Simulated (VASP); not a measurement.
# B2P (I4/mcm) in VASP: relaxation of cell and atoms with PBE

Aim: the relaxation of cell and atoms of B2P with PBE.

All numbers are computed with VASP 6.6.1; they aren't measurements. Logs are shortened: lines on timing, memory, paths and dates and some standing lists are left out, and cuts for length are marked.

### 1 The cell of the first run

The structure is tetragonal, space group I4/mcm (No. 140). Conventional cell: a = 4.318 Å, b = 4.318 Å, c = 5.830 Å, α = 90.00°, β = 90.00°, γ = 90.00°. B (site symmetry m2m) has 5 B at 1.73 to 2.35 Å and 4 P at 2.21 Å within 2.4 Å. Within 3.2 Å of P (site symmetry 422) lie 16 B at 2.21 to 3.19 Å and 6 P at 2.92 to 3.05 Å.

### 2 Relaxation of cell and atoms, PBE

Contents of INCAR:

```
ALGO = Normal
EDIFF = 1E-6
EDIFFG = -0.01
ENCUT = 600
GGA = PE
IBRION = 2
ISIF = 3
ISMEAR = 0
LASPH = True
LCHARG = False
LREAL = False
LWAVE = False
NELM = 80
NSW = 100
PREC = Accurate
SIGMA = 0.1
```

Contents of KPOINTS:

```
k-points
0
Gamma
  12 12 12
```

Contents of POSCAR:

```
B2P
1.0
   -2.1589025932      2.1589025932      2.9150475236
    2.1589025932     -2.1589025932      2.9150475236
    2.1589025932      2.1589025932     -2.9150475236
B P
4 2
Direct
    0.6417339984      0.1417339984      0.7834679969
    0.1417339984      0.3582660016      0.5000000000
    0.3582660016      0.8582660016      0.2165320031
    0.8582660016      0.6417339984      0.5000000000
    0.2500000000      0.2500000000      0.0000000000
    0.7500000000      0.7500000000      0.0000000000
```

Potentials or basis: VASP PAW PBE potentials, release 64 (B, P).

On the command line:

```console
cat potpaw_PBE.64/B/POTCAR potpaw_PBE.64/P/POTCAR > POTCAR
mpirun -np 1 vasp_std > vasp.out
```

OUTCAR:

```text
EDIFF = 1E-6
   EDIFFG = -0.01
   ENCUT = 600
   GGA = PE
   IBRION = 2
   ISIF = 3
   ISMEAR = 0
   LASPH = True
   LREAL = False
   NELM = 80
   NSW = 100
   PREC = Accurate

 ion  position               nearest neighbor table
   1  0.642  0.142  0.783-   3 1.73   6 2.21   5 2.21   6 2.21   5 2.21
   2  0.142  0.358  0.500-   4 1.73   6 2.21   5 2.21   5 2.21   6 2.21
   3  0.358  0.858  0.217-   1 1.73   5 2.21   6 2.21   5 2.21   6 2.21
   4  0.858  0.642  0.500-   2 1.73   5 2.21   6 2.21   6 2.21   5 2.21
   5  0.250  0.250  0.000-   1 2.21   3 2.21   2 2.21   4 2.21   2 2.21   4 2.21   3 2.21   1 2.21
                             6 2.92   6 2.92
   6  0.750  0.750  0.000-   1 2.21   3 2.21   2 2.21   4 2.21   4 2.21   2 2.21   1 2.21   3 2.21
                             5 2.92   5 2.92

  LATTYP: Found a body centered tetragonal cell.
 ALAT       =     4.3178051864
 C/A-ratio  =     1.3502450424

  Lattice vectors:

 A1 = (  -2.1589025932,   2.1589025932,   2.9150475236)
 A2 = (   2.1589025932,  -2.1589025932,   2.9150475236)
 A3 = (   2.1589025932,   2.1589025932,  -2.9150475236)

Analysis of symmetry for initial positions (statically):
=====================================================================
 Subroutine PRICEL returns:
 Original cell was already a primitive cell.

 Routine SETGRP: Setting up the symmetry group for a
 body centered tetragonal supercell.

 Subroutine GETGRP returns: Found 16 space group operations
 (whereof  8 operations were pure point group operations)
 out of a pool of 16 trial point group operations.

The static configuration has the point symmetry C_4h.
 The point group associated with its full space group is D_4h.

Analysis of symmetry for dynamics (positions and initial velocities):
=====================================================================
 Subroutine PRICEL returns:
 Original cell was already a primitive cell.

 Routine SETGRP: Setting up the symmetry group for a
 body centered tetragonal supercell.

 Subroutine GETGRP returns: Found 16 space group operations
 (whereof  8 operations were pure point group operations)
 out of a pool of 16 trial point group operations.

The dynamic configuration has the point symmetry C_4h.
 The point group associated with its full space group is D_4h.

 Subroutine INISYM returns: Found 16 space group operations
 (whereof  8 operations are pure point group operations),
 and found     1 'primitive' translations

----------------------------------------------------------------------------------------

                                     Primitive cell

  volume of cell :      54.3465

  direct lattice vectors                    reciprocal lattice vectors
    -2.158902593  2.158902593  2.915047524     0.000000000  0.231599147  0.171523790
     2.158902593 -2.158902593  2.915047524     0.231599147  0.000000000  0.171523790
     2.158902593  2.158902593 -2.915047524     0.231599147  0.231599147  0.000000000

  length of vectors
     4.221282137  4.221282137  4.221282137     0.288198848  0.288198848  0.327530655

  position of ions in fractional coordinates (direct lattice)
     0.641733998  0.141733998  0.783467997
     0.141733998  0.358266002  0.500000000
     0.358266002  0.858266002  0.216532003
     0.858266002  0.641733998  0.500000000
     0.250000000  0.250000000  0.000000000
     0.750000000  0.750000000  0.000000000

  ion indices of the primitive-cell ions
   primitive index   ion index
                 1           1
                 2           2
                 3           3
                 4           4
                 5           5
                 6           6

----------------------------------------------------------------------------------------

 KPOINTS: k-points

Automatic generation of k-mesh.
 Grid dimensions read from file:
 generate k-points for:   12   12   12

 Generating k-lattice:

  Cartesian coordinates                     Fractional coordinates (reciprocal lattice)
     0.000000000  0.019299929  0.014293649     0.083333333  0.000000000 -0.000000000
     0.019299929  0.000000000  0.014293649     0.000000000  0.083333333 -0.000000000
     0.019299929  0.019299929  0.000000000     0.000000000  0.000000000  0.083333333

  Length of vectors
     0.024016571  0.024016571  0.027294221

  Shift w.r.t. Gamma in fractional coordinates (k-lattice)
     0.000000000  0.000000000  0.000000000

 Subroutine IBZKPT returns following result:
 ===========================================

 Found    163 irreducible k-points:

 Following reciprocal coordinates:
            Coordinates               Weight
  0.000000  0.000000  0.000000      1.000000
  0.083333 -0.000000  0.000000      8.000000
  0.166667  0.000000  0.000000      8.000000
  0.250000  0.000000 -0.000000      8.000000
  0.333333  0.000000 -0.000000      8.000000
  0.416667  0.000000 -0.000000      8.000000
[... 16 lines left out ...]
  0.500000  0.166667 -0.000000     16.000000
 -0.416667  0.166667  0.000000     16.000000
 [... further k-points ...]
   k-points           NKPTS =    163   k-points in BZ     NKDIM =    163   number of bands    NBANDS=     15
   number of dos      NEDOS =    301   number of ions     NIONS =      6
   total plane-waves  NPLWV =  46656
   dimension x,y,z NGX =    36 NGY =   36 NGZ =   36
   dimension x,y,z NGXF=    72 NGYF=   72 NGZF=   72
   ions per type =               4   2
   NGX,Y,Z   is equivalent  to a cutoff of  14.18, 14.18, 14.18 a.u.
   NGXF,Y,Z  is equivalent  to a cutoff of  28.36, 28.36, 28.36 a.u.
 SYSTEM =  unknown system
   PREC   = accura    normal or accurate (medium, high low for compatibility)
   ISTART =      0    job   : 0-new  1-cont  2-samecut
   ICHARG =      2    charge: 1-file 2-atom 10-const
   ISPIN  =      1    spin polarized calculation?
   LNONCOLLINEAR =      F non collinear calculations
   LSORBIT =      F    spin-orbit coupling
   LASPH  =      T    aspherical Exc in radial PAW
   ENCUT  =  600.0 eV  44.10 Ry    6.64 a.u.   8.43  8.43  8.43*2*pi/ulx,y,z
   NELM   =     80;   NELMIN=  2; NELMDL= -5     # of ELM steps
   EDIFF  = 0.1E-05   stopping-criterion for ELM
   LREAL  =      F    real-space projection
   EDIFFG = -.1E-01   stopping-criterion for IOM
   NSW    =    100    number of steps for IOM
   IBRION =      2    ionic relax: 0-MD 1-quasi-New 2-CG
   NFREE  =      1    steps in history (QN), initial steepest desc. (CG)
   ISIF   =      3    stress and relaxation
   ISYM   =      2    0-nonsym 1-usesym 2-fastsym
   POTIM  = 0.5000    time-step for ionic-motion
   TEBEG  =    0.0;   TEEND  =   0.0 temperature during run
   PSTRESS=    0.0 pullay stress
   NELECT =      22.0000    total number of electrons
   NUPDOWN=      -1.0000    fix difference up-down
   EMIN   =  10.00;   EMAX   =-10.00  energy-range for DOS
   EFERMI =   0.00;   METHOD = LEGACY
   ISMEAR =     0;   SIGMA  =   0.10  broadening in eV -4-tet -1-fermi 0-gaus
   EFERMI_NEDOS =   21; number of points for ismear=-14 and -15
   IALGO  =     38    algorithm
   IMIX   =      4    mixing-type and parameters
     AMIX     =   0.40;   BMIX     =  1.00
     AMIX_MAG =   1.60;   BMIX_MAG =  1.00
  volume/ion in A,a.u.               =       9.06        61.12
  Fermi-wavevector in a.u.,A,eV,Ry     =   1.211040  2.288534 19.954547  1.466618
  Thomas-Fermi vector in A             =   2.346568
   LORBIT       =      0    0 simple, 1 ext, 2 COOP (PROOUT), +10 PAW based schemes
   GGA     = PE    functional components
   LHFCALC =     F    Hartree Fock is set to
   AEXX    =    0.0000 exact exchange contribution
   IVDW    =     0    specifies the selected vdW correction
   LEPSILON=     F    determine dielectric tensor
   LRPA    =     F    only Hartree local field effects (RPA)
 conjugate gradient relaxation of ions
 non-spin polarized calculation
 Gauss-broadening in eV      SIGMA  =   0.10
  energy-cutoff  :      600.00
  volume of cell :       54.35
 maximum number of plane-waves:      1839
 NGX is ok and might be reduce to    36

--------------------------------------- Ionic step        1  -------------------------------------------

 number of electron      22.0000001 magnetization

 Free energy of the ion-electron system (eV)
  ---------------------------------------------------
  ext. energy  EPLUGINS =         0.00000000
  ---------------------------------------------------
  free energy    TOTEN  =       -31.43615035 eV

  energy without entropy =      -31.42536145  energy(sigma->0) =      -31.43075590

------------------------ aborting loop because EDIFF is reached ----------------------------------------

  FORCE on cell =-STRESS in cart. coord.  units (eV):
  Direction    XX          YY          ZZ          XY          YZ          ZX
  --------------------------------------------------------------------------------------
  -------------------------------------------------------------------------------------
  Total       -0.0525682     -0.0525682     -0.0818958      0.0000000      0.0000000      0.0000000
  in kB       -1.5497524     -1.5497524     -2.4143514      0.0000000      0.0000000      0.0000000
  external PRESSURE =      -1.8379521 kB  Pullay stress =       0.0000000 kB
[... 105 lines left out ...]
  energy  without entropy=      -31.4257290242  energy(sigma->0) =      -31.43116519

--------------------------------------- Ionic step        4  -------------------------------------------

 number of electron      22.0000001 magnetization

 Free energy of the ion-electron system (eV)
  ---------------------------------------------------
  ext. energy  EPLUGINS =         0.00000000
  ---------------------------------------------------
  free energy    TOTEN  =       -31.43679816 eV

  energy without entropy =      -31.42599334  energy(sigma->0) =      -31.43139575

 E-fermi :   8.9095     XC(G=0): -12.0098

 val. band max:        8.9002149320   @ k =   0.5000   0.5000   0.2500
 cond. band min:       8.9188898923   @ k =  -0.1667  -0.2500   0.1667
 fundamental gap:      0.0186749603
 Fermi energy:         8.9094509799

 k-point     1 :       0.0000    0.0000    0.0000
  band No.  band energies     occupation
      1      -7.7673      2.00000
      2       0.9859      2.00000
      3       1.2695      2.00000
      4       2.6884      2.00000
      5       3.4794      2.00000
      6       3.4794      2.00000
      7       3.5149      2.00000
      8       3.5149      2.00000
      9       5.5895      2.00000
     10       5.6324      2.00000
     11       5.6668      2.00000
     12       5.6668      2.00000
     13       6.8304      2.00000
     14       7.7855      2.00000
     15      11.0823      0.00000
[... 397 lines left out ...]
 k-point    24 :      -0.4167    0.1667    0.0000
  band No.  band energies     occupation
      1      -6.2200      2.00000
      2      -3.2390      2.00000
      3      -0.0001      2.00000
      4       0.4621      2.00000
      5       0.9732      2.00000
      6       4.0573      2.00000
      7       4.5008      2.00000
      8       5.0902      2.00000
      9       5.3320      2.00000
     10       7.7079      2.00000
     11       8.4358      2.00000
     12       9.1922      0.00006
     13      10.6607      0.00000
     14      12.1502      0.00000
     15      12.9050      0.00000

 [... further k-points ...]

------------------------ aborting loop because EDIFF is reached ----------------------------------------

  FORCE on cell =-STRESS in cart. coord.  units (eV):
  Direction    XX          YY          ZZ          XY          YZ          ZX
  --------------------------------------------------------------------------------------
  -------------------------------------------------------------------------------------
  Total        0.0413678      0.0413678     -0.0136714      0.0000000     -0.0000000      0.0000000
  in kB        1.2194356      1.2194356     -0.4030033      0.0000000     -0.0000000      0.0000000
  external PRESSURE =       0.6786226 kB  Pullay stress =       0.0000000 kB
[... 21 lines left out ...]
  FREE ENERGIE OF THE ION-ELECTRON SYSTEM (eV)
  ---------------------------------------------------
  free  energy   TOTEN  =       -31.4367981648 eV

  energy  without entropy=      -31.4259933447  energy(sigma->0) =      -31.43139575

 reached required accuracy - stopping structural energy minimisation
```

Run time: 3.9 min. Hardware: 1 thread of Intel Xeon Platinum 8259CL at 2.50GHz (Skylake/Cascade Lake), shared host; peak memory 0.3 GiB.

What came out:

* Free energy: -31.4368 eV
* Energy gained by relaxing: 0.1 meV/atom
* Ionic steps: 4
* Pressure after relaxing: 0.1 GPa
* Band gap on the k mesh: zero (bands 11 and 12 overlap by 4.32 eV)

The path:
| step | energy change (eV) | largest force (eV/Å) | pressure (GPa) | volume (Å³) |
| --- | --- | --- | --- | --- |
| 1 | 0.0000 | 0.0648 | -0.18 | 54.35 |
| 2 | -0.0005 | 0.0057 | 0.27 | 54.26 |
| 3 | -0.0005 | 0.0080 | 0.25 | 54.27 |
| 4 | -0.0006 | 0.0007 | 0.07 | 54.35 |

Final structure:
```
CELL_PARAMETERS angstrom
-2.16005 2.16005 2.91223
2.16005 -2.16005 2.91223
2.16005 2.16005 -2.91223
ATOMIC_POSITIONS crystal
B 0.64100 0.14100 0.78200
B 0.14100 0.35900 0.50000
B 0.35900 0.85900 0.21800
B 0.85900 0.64100 0.50000
P 0.25000 0.25000 0.00000
P 0.75000 0.75000 0.00000
```

Levels at points of the mesh, in eV from the Fermi level:
```tsv
k point	band 9	band 10	band 11	band 12	band 13	band 14
(0.00, 0.00, 0.00)	-3.32	-3.28	-3.24	-3.24	-2.08	-1.12
(0.50, 0.00, 0.00)	-1.42	-1.42	0.34	0.34	1.88	1.88
(0.50, 0.50, 0.00)	-0.52	0.63	1.00	1.87	2.02	2.19
(0.50, 0.50, 0.50)	0.09	0.13	0.13	1.15	1.54	2.37
```
